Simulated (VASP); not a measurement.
# Sc (P6_3/mmc) in VASP: single point with PBE

Aim: the single point of Sc with PBE.

Everything below comes from runs of VASP 6.6.1. Logs are shortened: lines on timing, memory, paths and dates and some standing lists are left out, and cuts for length are marked.

## Step 1: The cell of the first run

It takes space group P6_3/mmc (No. 194, hexagonal). Conventional cell: a = 3.319 Å, b = 3.319 Å, c = 5.163 Å, α = 90.00°, β = 90.00°, γ = 120.00°. Within 4.2 Å of Sc (site symmetry -6m2) lie 12 Sc at 3.21 to 3.32 Å.

## Step 2: Single point, PBE

File INCAR:

```
SYSTEM = Sc
ALGO = Normal ; EDIFF = 1E-6
ENCUT = 500 ; GGA = PE
GGA_COMPAT = .FALSE. ; ISIF = 2
ISMEAR = 0 ; LASPH = .TRUE.
LCHARG = .FALSE. ; LREAL = .FALSE.
LWAVE = .FALSE. ; NBANDS = 18
NELM = 120 ; PREC = Accurate
SIGMA = 0.1
```

File KPOINTS:

```
k-points
0
G
  15 15 8
  0 0 0
```

File POSCAR:

```
Sc
1.0
    3.3194762619      0.0000000000      0.0000000000
   -1.6597381310      2.8747507701      0.0000000000
    0.0000000000      0.0000000000      5.1626480205
Sc
2
Direct
    0.3333333333      0.6666666667      0.2500000000
    0.6666666667      0.3333333333      0.7500000000
```

Potentials or basis: VASP PAW PBE potentials, release 64 (Sc_sv).

Run with:

```bash
> cat potpaw_PBE.64/Sc_sv/POTCAR > POTCAR
> mpirun -np 1 vasp_std > vasp.out
```

OUTCAR:

```text
SYSTEM = Sc
   EDIFF = 1E-6
   ENCUT = 500
   GGA = PE
   ISIF = 2
   ISMEAR = 0
   LASPH = .TRUE.
   LREAL = .FALSE.
   NELM = 120
   PREC = Accurate

 ion  position               nearest neighbor table
   1  0.333  0.667  0.250-   2 3.21   2 3.21   2 3.21   2 3.21   2 3.21   2 3.21
   2  0.667  0.333  0.750-   1 3.21   1 3.21   1 3.21   1 3.21   1 3.21   1 3.21

  LATTYP: Found a hexagonal cell.
 ALAT       =     3.3194762619
 C/A-ratio  =     1.5552598100

  Lattice vectors:

 A1 = (   3.3194762619,   0.0000000000,   0.0000000000)
 A2 = (  -1.6597381310,   2.8747507701,   0.0000000000)
 A3 = (   0.0000000000,   0.0000000000,   5.1626480205)

Analysis of symmetry for initial positions (statically):
=====================================================================
 Subroutine PRICEL returns:
 Original cell was already a primitive cell.

 Routine SETGRP: Setting up the symmetry group for a
 hexagonal supercell.

 Subroutine GETGRP returns: Found 24 space group operations
 (whereof 12 operations were pure point group operations)
 out of a pool of 24 trial point group operations.

The static configuration has the point symmetry D_3d.
 The point group associated with its full space group is D_6h.

Analysis of symmetry for dynamics (positions and initial velocities):
=====================================================================
 Subroutine PRICEL returns:
 Original cell was already a primitive cell.

 Routine SETGRP: Setting up the symmetry group for a
 hexagonal supercell.

 Subroutine GETGRP returns: Found 24 space group operations
 (whereof 12 operations were pure point group operations)
 out of a pool of 24 trial point group operations.

The dynamic configuration has the point symmetry D_3d.
 The point group associated with its full space group is D_6h.

 Subroutine INISYM returns: Found 24 space group operations
 (whereof 12 operations are pure point group operations),
 and found     1 'primitive' translations

----------------------------------------------------------------------------------------

                                     Primitive cell

  volume of cell :      49.2654

  direct lattice vectors                    reciprocal lattice vectors
     3.319476262  0.000000000  0.000000000     0.301252343  0.173928121  0.000000000
    -1.659738131  2.874750770  0.000000000     0.000000000  0.347856242  0.000000000
     0.000000000  0.000000000  5.162648020     0.000000000  0.000000000  0.193699047

  length of vectors
     3.319476262  3.319476262  5.162648020     0.347856242  0.347856242  0.193699047

  position of ions in fractional coordinates (direct lattice)
     0.333333333  0.666666667  0.250000000
     0.666666667  0.333333333  0.750000000
[... 79 lines left out ...]
   EDIFFG = 0.1E-04   stopping-criterion for IOM
   NSW    =      0    number of steps for IOM
   IBRION =     -1    ionic relax: 0-MD 1-quasi-New 2-CG
   NFREE  =      0    steps in history (QN), initial steepest desc. (CG)
   ISIF   =      2    stress and relaxation
   ISYM   =      2    0-nonsym 1-usesym 2-fastsym
   POTIM  = 0.5000    time-step for ionic-motion
   TEBEG  =    0.0;   TEEND  =   0.0 temperature during run
   PSTRESS=    0.0 pullay stress
   NELECT =      22.0000    total number of electrons
   NUPDOWN=      -1.0000    fix difference up-down
   EMIN   =  10.00;   EMAX   =-10.00  energy-range for DOS
   EFERMI =   0.00;   METHOD = LEGACY
   ISMEAR =     0;   SIGMA  =   0.10  broadening in eV -4-tet -1-fermi 0-gaus
   EFERMI_NEDOS =   21; number of points for ismear=-14 and -15
   IALGO  =     38    algorithm
   IMIX   =      4    mixing-type and parameters
     AMIX     =   0.40;   BMIX     =  1.00
     AMIX_MAG =   1.60;   BMIX_MAG =  1.00
  volume/ion in A,a.u.               =      24.63       166.23
  Fermi-wavevector in a.u.,A,eV,Ry     =   1.251320  2.364651 21.304017  1.565801
  Thomas-Fermi vector in A             =   2.385273
   LORBIT       =      0    0 simple, 1 ext, 2 COOP (PROOUT), +10 PAW based schemes
   GGA     = PE    functional components
   LHFCALC =     F    Hartree Fock is set to
   AEXX    =    0.0000 exact exchange contribution
   IVDW    =     0    specifies the selected vdW correction
   LEPSILON=     F    determine dielectric tensor
   LRPA    =     F    only Hartree local field effects (RPA)
 non-spin polarized calculation
 Gauss-broadening in eV      SIGMA  =   0.10
  energy-cutoff  :      500.00
  volume of cell :       49.27
 maximum number of plane-waves:      1278
   NGX = 13   NGY = 13   NGZ = 19

 number of electron      21.9999999 magnetization

 Free energy of the ion-electron system (eV)
  ---------------------------------------------------
  ext. energy  EPLUGINS =         0.00000000
  ---------------------------------------------------
  free energy    TOTEN  =       -12.50797113 eV

  energy without entropy =      -12.48717626  energy(sigma->0) =      -12.49757369

 E-fermi :   3.6829     XC(G=0):  -9.8793

 val. band max:        3.6823926973   @ k =   0.4000   0.2000   0.3750
 cond. band min:       3.6842805902   @ k =   0.4000   0.0000   0.2500
 fundamental gap:      0.0018878929
 Fermi energy:         3.6828795504

 k-point     1 :       0.0000    0.0000    0.0000
  band No.  band energies     occupation
      1     -45.7331      2.00000
      2     -45.6616      2.00000
      3     -24.5633      2.00000
      4     -24.2220      2.00000
      5     -24.2220      2.00000
      6     -24.1548      2.00000
[... 481 lines left out ...]
      5     -24.3504      2.00000
      6     -24.3475      2.00000
[... 10 lines left out ...]
     17       7.4592      0.00000
     18       7.5808      0.00000

 [... further k-points ...]

------------------------ aborting loop because EDIFF is reached ----------------------------------------

  FORCE on cell =-STRESS in cart. coord.  units (eV):
  Direction    XX          YY          ZZ          XY          YZ          ZX
  --------------------------------------------------------------------------------------
  -------------------------------------------------------------------------------------
  Total        0.0038899      0.0038899      0.0054132     -0.0000000      0.0000000      0.0000000
  in kB        0.1265037      0.1265037      0.1760433     -0.0000000      0.0000000      0.0000000
  external PRESSURE =       0.1430169 kB  Pullay stress =       0.0000000 kB

 VOLUME and BASIS-vectors are now :
 -----------------------------------------------------------------------------
  energy-cutoff  :      500.00
  volume of cell :       49.27
      direct lattice vectors                 reciprocal lattice vectors
     3.319476262  0.000000000  0.000000000     0.301252343  0.173928121  0.000000000
    -1.659738131  2.874750770  0.000000000     0.000000000  0.347856242  0.000000000
     0.000000000  0.000000000  5.162648020     0.000000000  0.000000000  0.193699047

 POSITION                                       TOTAL-FORCE (eV/Angst)
 -----------------------------------------------------------------------------------
     -0.00000      1.91650      1.29066        -0.000000      0.000000      0.000000
      1.65974      0.95825      3.87199         0.000000     -0.000000      0.000000
 -----------------------------------------------------------------------------------
    total drift:                               -0.000000      0.000000     -0.000000

  FREE ENERGIE OF THE ION-ELECTRON SYSTEM (eV)
  ---------------------------------------------------
  free  energy   TOTEN  =       -12.5079711334 eV

  energy  without entropy=      -12.4871762557  energy(sigma->0) =      -12.49757369
```

OSZICAR:

```text
N       E                     dE             d eps       ncg     rms          rms(c)
DAV:   1     0.347242294779E+03    0.34724E+03   -0.10860E+04  4884   0.126E+03
DAV:   2     0.549855484511E+01   -0.34174E+03   -0.33490E+03  5996   0.538E+02
DAV:   3    -0.135095243433E+02   -0.19008E+02   -0.18216E+02  7932   0.150E+02
DAV:   4    -0.138898984938E+02   -0.38037E+00   -0.37328E+00  7214   0.189E+01
DAV:   5    -0.138962002592E+02   -0.63018E-02   -0.62977E-02  8278   0.255E+00    0.760E+00
DAV:   6    -0.126741015205E+02    0.12221E+01   -0.28079E+00  6384   0.184E+01    0.227E+00
DAV:   7    -0.125192945477E+02    0.15481E+00   -0.70685E-01  6544   0.840E+00    0.873E-01
DAV:   8    -0.125095698511E+02    0.97247E-02   -0.31439E-02  6244   0.223E+00    0.255E-01
DAV:   9    -0.125079569805E+02    0.16129E-02   -0.87142E-03  6636   0.978E-01    0.209E-02
DAV:  10    -0.125079750832E+02   -0.18103E-04   -0.13327E-04  7508   0.153E-01    0.849E-03
DAV:  11    -0.125079688325E+02    0.62507E-05   -0.40341E-06  6500   0.234E-02    0.205E-03
DAV:  12    -0.125079712942E+02   -0.24618E-05   -0.31702E-07  3466   0.847E-03    0.992E-04
DAV:  13    -0.125079711334E+02    0.16088E-06   -0.73028E-08  3288   0.525E-03
   1 F= -.12507971E+02 E0= -.12497574E+02  d E =-.207949E-01
```

stdout:

```text
POSCAR found type information on POSCAR Sc
 POSCAR found :  1 types and       2 ions
 scaLAPACK will be used
 LDA part: xc-table for (Slater+PW92), standard interpolation
 POSCAR, INCAR and KPOINTS ok, starting setup
 FFT: planning ... GRIDC
 FFT: planning ... GRID_SOFT
 FFT: planning ... GRID
 WAVECAR not read
 entering main loop
```

Wall time 72 s (1 thread of Intel Xeon (Emerald Rapids), shared host); peak memory 0.22 GiB.

Results:

| Property | Result |
| --- | --- |
| Free energy | -12.5080 eV |
| Pressure | 0.0 GPa |
| Band gap on the k mesh | zero (bands 11 and 12 overlap by 1.49 eV) |

Levels at points of the mesh, in eV from the Fermi level:
| k point | band 8 | band 9 | band 10 | band 11 | band 12 | band 13 | band 14 | band 15 |
| --- | --- | --- | --- | --- | --- | --- | --- | --- |
| (0.00, 0.00, 0.00) | -27.81 | -5.13 | -1.63 | 0.62 | 1.59 | 1.59 | 1.86 | 2.04 |
| (0.00, 0.00, 0.50) | -27.87 | -3.58 | -3.58 | 0.98 | 0.98 | 1.50 | 1.50 | 1.50 |
